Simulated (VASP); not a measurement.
# CoW3 (Pm-3m) in VASP: notebook

CoW3 is run at these levels: PBE; tasks: single point.

Everything below comes from runs of VASP 6.6.1. Logs are shortened: lines on timing, memory, paths and dates and some standing lists are left out, and cuts for length are marked.

## 1. The cell of the first run

The structure is cubic, space group Pm-3m (No. 221). The conventional cell has a = 3.907 Å, b = 3.907 Å, c = 3.907 Å, α = 90.00°, β = 90.00°, γ = 90.00°. Co (site symmetry m-3m) has 12 W at 2.76 Å within 3.6 Å. Within 3.6 Å of W (site symmetry 4/mmm) lie 4 Co at 2.76 Å and 8 W at 2.76 Å.

## 2. Single point, PBE, collinear spin, ferromagnetic start

Input file INCAR:

```
PREC = Accurate ; ENCUT = 600
EDIFF = 1E-6 ; ISMEAR = 0
SIGMA = 0.1 ; LREAL = False
LASPH = True ; NELM = 200
ALGO = Normal ; ISIF = 2
LWAVE = False ; LCHARG = False
ISPIN = 2 ; MAGMOM = 3 0 0 0
LORBIT = 11 ; LMAXMIX = 4
GGA = PE ; NBANDS = 38
GGA_COMPAT = False
```

Input file KPOINTS:

```
regular mesh
0
Gamma
  6 6 6
```

Input file POSCAR:

```
CoW3
1.0
    3.9073510000      0.0000000000      0.0000000000
    0.0000000000      3.9073510000      0.0000000000
    0.0000000000      0.0000000000      3.9073510000
Co W
1 3
Direct
    0.0000000000      0.0000000000      0.0000000000
    0.0000000000      0.5000000000      0.5000000000
    0.5000000000      0.0000000000      0.5000000000
    0.5000000000      0.5000000000      0.0000000000
```

Potentials or basis: VASP PAW PBE potentials, release 64 (Co, W_sv).

On the command line:

```bash
cat potpaw_PBE.64/Co/POTCAR potpaw_PBE.64/W_sv/POTCAR > POTCAR
mpirun -np 1 vasp_std > vasp.out
```

OUTCAR:

```text
PREC = Accurate
   ENCUT = 600
   EDIFF = 1E-6
   ISMEAR = 0
   LREAL = False
   LASPH = True
   NELM = 200
   ISIF = 2
   ISPIN = 2
   LORBIT = 11
   GGA = PE

 ion  position               nearest neighbor table
   1  0.000  0.000  0.000-   2 2.76   3 2.76   4 2.76   2 2.76   3 2.76   2 2.76   4 2.76   2 2.76
                             3 2.76   4 2.76   3 2.76   4 2.76
   2  0.000  0.500  0.500-   1 2.76   3 2.76   4 2.76   1 2.76   4 2.76   1 2.76   3 2.76   1 2.76
                             3 2.76   4 2.76   4 2.76   3 2.76
   3  0.500  0.000  0.500-   1 2.76   2 2.76   4 2.76   1 2.76   4 2.76   2 2.76   4 2.76   4 2.76
                             1 2.76   2 2.76   1 2.76   2 2.76
   4  0.500  0.500  0.000-   1 2.76   2 2.76   3 2.76   2 2.76   3 2.76   1 2.76   3 2.76   3 2.76
                             1 2.76   2 2.76   2 2.76   1 2.76

  LATTYP: Found a simple cubic cell.
 ALAT       =     3.9073510000

  Lattice vectors:

 A1 = (   3.9073510000,   0.0000000000,   0.0000000000)
 A2 = (   0.0000000000,   3.9073510000,   0.0000000000)
 A3 = (   0.0000000000,   0.0000000000,   3.9073510000)

Analysis of symmetry for initial positions (statically):
=====================================================================
 Subroutine PRICEL returns:
 Original cell was already a primitive cell.

 Routine SETGRP: Setting up the symmetry group for a
 simple cubic supercell.

 Subroutine GETGRP returns: Found 48 space group operations
 (whereof 48 operations were pure point group operations)
 out of a pool of 48 trial point group operations.

The static configuration has the point symmetry O_h .

Analysis of symmetry for dynamics (positions and initial velocities):
=====================================================================
 Subroutine PRICEL returns:
 Original cell was already a primitive cell.

 Routine SETGRP: Setting up the symmetry group for a
 simple cubic supercell.

 Subroutine GETGRP returns: Found 48 space group operations
 (whereof 48 operations were pure point group operations)
 out of a pool of 48 trial point group operations.

The dynamic configuration has the point symmetry O_h .

Analysis of structural, dynamic, and magnetic symmetry:
=====================================================================
 Subroutine PRICEL returns:
 Original cell was already a primitive cell.

 Routine SETGRP: Setting up the symmetry group for a
 simple cubic supercell.
[... 129 lines left out ...]
   GGA     = PE    functional components
   LHFCALC =     F    Hartree Fock is set to
   AEXX    =    0.0000 exact exchange contribution
   IVDW    =     0    specifies the selected vdW correction
   LEPSILON=     F    determine dielectric tensor
   LRPA    =     F    only Hartree local field effects (RPA)
 spin polarized calculation
 Gauss-broadening in eV      SIGMA  =   0.10
  energy-cutoff  :      600.00
  volume of cell :       59.66
 maximum number of plane-waves:      2011
 NGX is ok and might be reduce to    32

 number of electron      51.0000021 magnetization       0.4142829

 Free energy of the ion-electron system (eV)
  ---------------------------------------------------
  ext. energy  EPLUGINS =         0.00000000
  ---------------------------------------------------
  free energy    TOTEN  =       -44.85558236 eV

  energy without entropy =      -44.83206176  energy(sigma->0) =      -44.84382206

 E-fermi :  10.4341     XC(G=0): -13.4638

 val. band max:       10.4307972748   @ k =   0.3333   0.1667   0.1667
 cond. band min:      10.4524708079   @ k =   0.3333   0.0000   0.0000
 fundamental gap:      0.0216735331
 Fermi energy:        10.4341451690

 spin component 1

 k-point     1 :       0.0000    0.0000    0.0000
  band No.  band energies     occupation
      1     -63.2451      1.00000
      2     -63.0857      1.00000
      3     -63.0857      1.00000
      4     -27.9150      1.00000
      5     -27.9150      1.00000
      6     -27.9150      1.00000
[... 789 lines left out ...]
     36      16.1381      0.00000
     37      20.3309      0.00000
 Fermi energy:        10.4341451690

 spin component 2

 k-point     1 :       0.0000    0.0000    0.0000
  band No.  band energies     occupation
      1     -63.2398      1.00000
      2     -63.0804      1.00000
      3     -63.0804      1.00000
      4     -27.9082      1.00000
      5     -27.9082      1.00000
      6     -27.9082      1.00000
[... 789 lines left out ...]
     36      16.1561      0.00000
     37      20.4068      0.00000
 [bands above 37 left out]

------------------------ aborting loop because EDIFF is reached ----------------------------------------

  FORCE on cell =-STRESS in cart. coord.  units (eV):
  Direction    XX          YY          ZZ          XY          YZ          ZX
  --------------------------------------------------------------------------------------
  -------------------------------------------------------------------------------------
  Total       -0.4219280     -0.4219280     -0.4219280      0.0000000      0.0000000     -0.0000000
  in kB      -11.3318706    -11.3318706    -11.3318706      0.0000000      0.0000000     -0.0000000
  external PRESSURE =     -11.3318706 kB  Pullay stress =       0.0000000 kB

 VOLUME and BASIS-vectors are now :
 -----------------------------------------------------------------------------
  energy-cutoff  :      600.00
  volume of cell :       59.66
      direct lattice vectors                 reciprocal lattice vectors
     3.907351000  0.000000000  0.000000000     0.255927865  0.000000000  0.000000000
     0.000000000  3.907351000  0.000000000     0.000000000  0.255927865  0.000000000
     0.000000000  0.000000000  3.907351000     0.000000000  0.000000000  0.255927865

 POSITION                                       TOTAL-FORCE (eV/Angst)
 -----------------------------------------------------------------------------------
      0.00000      0.00000      0.00000         0.000000      0.000000      0.000000
      0.00000      1.95368      1.95368         0.000000      0.000000      0.000000
      1.95368      0.00000      1.95368         0.000000      0.000000      0.000000
      1.95368      1.95368      0.00000         0.000000      0.000000      0.000000
 -----------------------------------------------------------------------------------
    total drift:                                0.000000     -0.000000     -0.000000

  FREE ENERGIE OF THE ION-ELECTRON SYSTEM (eV)
  ---------------------------------------------------
  free  energy   TOTEN  =       -44.8555823605 eV

  energy  without entropy=      -44.8320617632  energy(sigma->0) =      -44.84382206

 total charge

# of ion       s       p       d       tot
------------------------------------------
    1        0.462   0.548   7.278   8.288
    2        2.416   6.302   3.356  12.074
    3        2.416   6.302   3.356  12.074
    4        2.416   6.302   3.356  12.074
--------------------------------------------------
tot          7.709  19.454  17.347  44.510

 magnetization (x)

# of ion       s       p       d       tot
------------------------------------------
    1        0.002   0.007   0.371   0.381
    2        0.000  -0.002   0.012   0.010
    3        0.000  -0.002   0.012   0.010
    4        0.000  -0.002   0.012   0.010
--------------------------------------------------
tot          0.003   0.001   0.408   0.412
```

Run time: 94 s. Hardware: 1 thread of Intel Xeon Platinum 8259CL at 2.50GHz (Skylake/Cascade Lake), shared host; peak memory 0.25 GiB.

What came out:

- Free energy: -44.8556 eV
- Pressure: -1.1 GPa
- Net moment: 0.41 μB per cell
- Site moments: Co +0.38; W +0.01 μB
- Valence electrons inside the program's atomic spheres: Co 8.29; W 12.07

Caveat: spin-orbit coupling is left out, which moves the levels of the heavy elements.

## 3. Single point, PBE

This run uses another cell than the first one: it holds 8 atoms, not 4.

Input file INCAR:

```
PREC = Accurate ; ENCUT = 600
EDIFF = 1E-6 ; ISMEAR = 0
SIGMA = 0.15 ; LREAL = False
LASPH = True ; NELM = 120
ALGO = Normal ; ISIF = 2
LWAVE = False ; LCHARG = True
GGA = PE ; LELF = True
LVHAR = True ; NBANDS = 61
GGA_COMPAT = False
```

Input file KPOINTS:

```
Automatic mesh
0
Gamma
  12 12 6
```

Input file POSCAR:

```
CoW3
1.0
    3.8992073914      0.0000000000      0.0000000000
    0.0000000000      3.8992073914      0.0000000000
    0.0000000000      0.0000000000      7.7984147829
Co W
2 6
Direct
    0.0000000000      0.0000000000      0.0000000000
    0.0000000000      0.0000000000      0.5000000000
    0.0000000000      0.5000000000      0.2500000000
    0.0000000000      0.5000000000      0.7500000000
    0.5000000000      0.0000000000      0.2500000000
    0.5000000000      0.0000000000      0.7500000000
    0.5000000000      0.5000000000      0.0000000000
    0.5000000000      0.5000000000      0.5000000000
```

Potentials or basis: VASP PAW PBE potentials, release 64 (Co, W_sv).

On the command line:

```bash
cat potpaw_PBE.64/Co/POTCAR potpaw_PBE.64/W_sv/POTCAR > POTCAR
mpirun -np 1 vasp_std > vasp.out
```

It took 47 min on 1 thread of Intel Xeon 8259CL, shared host; peak memory 0.77 GiB.

The run converged. Its results:

```yaml
Free_energy: -89.7418 eV
Pressure: 0.5 GPa
Band_gap_on_the_k_mesh: zero (bands 51 and 52 overlap by 1.66 eV)
```

Levels at points of the mesh, in eV from the Fermi level:
| k point | band 48 | band 49 | band 50 | band 51 | band 52 | band 53 | band 54 | band 55 |
| --- | --- | --- | --- | --- | --- | --- | --- | --- |
| (0.00, 0.00, 0.00) | 0.24 | 0.40 | 0.40 | 0.67 | 0.97 | 1.84 | 1.84 | 1.85 |
| (0.50, 0.00, 0.00) | -0.92 | 0.07 | 0.24 | 0.24 | 0.56 | 0.56 | 0.67 | 0.97 |
| (0.50, 0.50, 0.00) | -0.80 | -0.80 | 0.47 | 0.47 | 0.47 | 0.56 | 0.56 | 1.02 |
| (0.00, 0.00, 0.50) | 0.47 | 0.47 | 0.47 | 0.51 | 0.51 | 1.32 | 1.32 | 2.61 |
| (0.50, 0.00, 0.50) | -1.13 | -0.25 | -0.25 | 0.30 | 0.30 | 0.99 | 0.99 | 1.03 |
| (0.50, 0.50, 0.50) | -0.83 | -0.49 | -0.49 | -0.44 | -0.44 | -0.44 | -0.44 | -0.17 |

Caveat: spin-orbit coupling is left out, which moves the levels of the heavy elements; the run has no spin polarisation.

## 4. Single point, PBE

This run uses another cell than the first one, of 14.82 Å³/atom.

Input file INCAR:

```
SYSTEM = CoW3
ALGO = Fast
EDIFF = 1E-7
ENCUT = 520
GGA = PE
ISIF = 2
ISMEAR = 0
LASPH = .True.
LCHARG = .False.
LREAL = .False.
LWAVE = .False.
NBANDS = 34
NELM = 80
PREC = Accurate
SIGMA = 0.15
```

Input file KPOINTS:

```
k-points
0
Gamma
  12 12 12
  0 0 0
```

Input file POSCAR:

```
CoW3
1.0
    3.8992073914      0.0000000000      0.0000000000
    0.0000000000      3.8992073914      0.0000000000
    0.0000000000      0.0000000000      3.8992073914
Co W
1 3
Direct
    0.0000000000      0.0000000000      0.0000000000
    0.0000000000      0.5000000000      0.5000000000
    0.5000000000      0.0000000000      0.5000000000
    0.5000000000      0.5000000000      0.0000000000
```

Potentials or basis: VASP PAW PBE potentials, release 64 (Co, W_sv).

On the command line:

```bash
cat potpaw_PBE.64/Co/POTCAR potpaw_PBE.64/W_sv/POTCAR > POTCAR
mpirun -np 1 vasp_std > vasp.out
```

OUTCAR:

```text
SYSTEM = CoW3
   EDIFF = 1E-7
   ENCUT = 520
   GGA = PE
   ISIF = 2
   ISMEAR = 0
   LASPH = .True.
   LREAL = .False.
   NELM = 80
   PREC = Accurate

 ion  position               nearest neighbor table
   1  0.000  0.000  0.000-   2 2.76   3 2.76   4 2.76   2 2.76   3 2.76   2 2.76   4 2.76   2 2.76
                             3 2.76   4 2.76   3 2.76   4 2.76
   2  0.000  0.500  0.500-   1 2.76   3 2.76   4 2.76   1 2.76   4 2.76   1 2.76   3 2.76   1 2.76
                             3 2.76   4 2.76   4 2.76   3 2.76
   3  0.500  0.000  0.500-   1 2.76   2 2.76   4 2.76   1 2.76   4 2.76   2 2.76   4 2.76   4 2.76
                             1 2.76   2 2.76   1 2.76   2 2.76
   4  0.500  0.500  0.000-   1 2.76   2 2.76   3 2.76   2 2.76   3 2.76   1 2.76   3 2.76   3 2.76
                             1 2.76   2 2.76   2 2.76   1 2.76

  LATTYP: Found a simple cubic cell.
 ALAT       =     3.8992073914

  Lattice vectors:

 A1 = (   3.8992073914,   0.0000000000,   0.0000000000)
 A2 = (   0.0000000000,   3.8992073914,   0.0000000000)
 A3 = (   0.0000000000,   0.0000000000,   3.8992073914)

Analysis of symmetry for initial positions (statically):
=====================================================================
 Subroutine PRICEL returns:
[... 180 lines left out ...]
 cond. band min:      10.5361094239   @ k =   0.5000   0.1667   0.0833
 fundamental gap:      0.0059718640
 Fermi energy:        10.5354129509

 k-point     1 :       0.0000    0.0000    0.0000
  band No.  band energies     occupation
      1     -63.1506      2.00000
      2     -62.9868      2.00000
      3     -62.9868      2.00000
      4     -27.8328      2.00000
      5     -27.8328      2.00000
      6     -27.8328      2.00000
[... 877 lines left out ...]
     33      14.0716      0.00000
     34      14.6570      0.00000

 [... further k-points ...]

------------------------ aborting loop because EDIFF is reached ----------------------------------------

  FORCE on cell =-STRESS in cart. coord.  units (eV):
  Direction    XX          YY          ZZ          XY          YZ          ZX
  --------------------------------------------------------------------------------------
  -------------------------------------------------------------------------------------
  Total        0.1683219      0.1683219      0.1683219      0.0000000      0.0000000     -0.0000000
  in kB        4.5490647      4.5490647      4.5490647      0.0000000      0.0000000     -0.0000000
  external PRESSURE =       4.5490647 kB  Pullay stress =       0.0000000 kB

 VOLUME and BASIS-vectors are now :
 -----------------------------------------------------------------------------
  energy-cutoff  :      520.00
  volume of cell :       59.28
      direct lattice vectors                 reciprocal lattice vectors
     3.899207391  0.000000000  0.000000000     0.256462378  0.000000000  0.000000000
     0.000000000  3.899207391  0.000000000     0.000000000  0.256462378  0.000000000
     0.000000000  0.000000000  3.899207391     0.000000000  0.000000000  0.256462378

 POSITION                                       TOTAL-FORCE (eV/Angst)
 -----------------------------------------------------------------------------------
      0.00000      0.00000      0.00000         0.000000      0.000000      0.000000
      0.00000      1.94960      1.94960         0.000000      0.000000      0.000000
      1.94960      0.00000      1.94960         0.000000      0.000000      0.000000
      1.94960      1.94960      0.00000         0.000000      0.000000      0.000000
 -----------------------------------------------------------------------------------
    total drift:                                0.000000      0.000000     -0.000000

  FREE ENERGIE OF THE ION-ELECTRON SYSTEM (eV)
  ---------------------------------------------------
  free  energy   TOTEN  =       -44.8705425858 eV

  energy  without entropy=      -44.8166659825  energy(sigma->0) =      -44.84360428
```

stdout:

```text
POSCAR found type information on POSCAR CoW
 POSCAR found :  2 types and       4 ions
 scaLAPACK will be used
 LDA part: xc-table for (Slater+PW92), standard interpolation
 POSCAR, INCAR and KPOINTS ok, starting setup
 FFT: planning ... GRIDC
 FFT: planning ... GRID_SOFT
 FFT: planning ... GRID
 WAVECAR not read
 entering main loop
WARNING in EDDRMM: call to ZHEGV failed, returncode =   8  4     34
 num prob RMM:  19    -0.448705426826E+02   -0.26046E-06   -0.11553E-06  6518   0.505E-03    0.263E-03
```

It took 5.8 min on 1 thread of Intel Xeon 8259CL, shared host; peak memory 0.27 GiB.

Results:

```yaml
Free_energy: -44.8705 eV
Pressure: 0.5 GPa
Band_gap_on_the_k_mesh: zero (an odd number of electrons rules out a gap without spin polarisation)
```

Caveat: spin-orbit coupling is left out, which moves the levels of the heavy elements; the run has no spin polarisation. Spin polarisation is off, so any magnetic state and its effect on volume and gap are missing.

## 5. Summary

| spin | cell | k mesh | cutoff (eV) | smearing | gap on the mesh (eV) | pressure (GPa) |
| --- | --- | --- | --- | --- | --- | --- |
| collinear, ferromagnetic start | a = 3.907 Å, 4 atoms, atomic positions A | 6 × 6 × 6 | 600 | gaussian 0.1 eV | none | -1.1 |
| off | a = 3.899, b = 3.899, c = 7.798 Å, 8 atoms, atomic positions B | 12 × 12 × 6 | 600 | gaussian 0.15 eV | none | 0.5 |
| off | a = 3.899 Å, 4 atoms, atomic positions A | 12 × 12 × 12 | 520 | gaussian 0.15 eV | none | 0.5 |

Alike in all rows: task single point; level PBE; potentials or basis VASP PAW PBE potentials, release 64 (Co, W_sv).

Caveats: spin-orbit coupling is left out, which moves the levels of the heavy elements.

Total energies depend on the potentials used, so only differences within one code and one set of settings carry meaning.
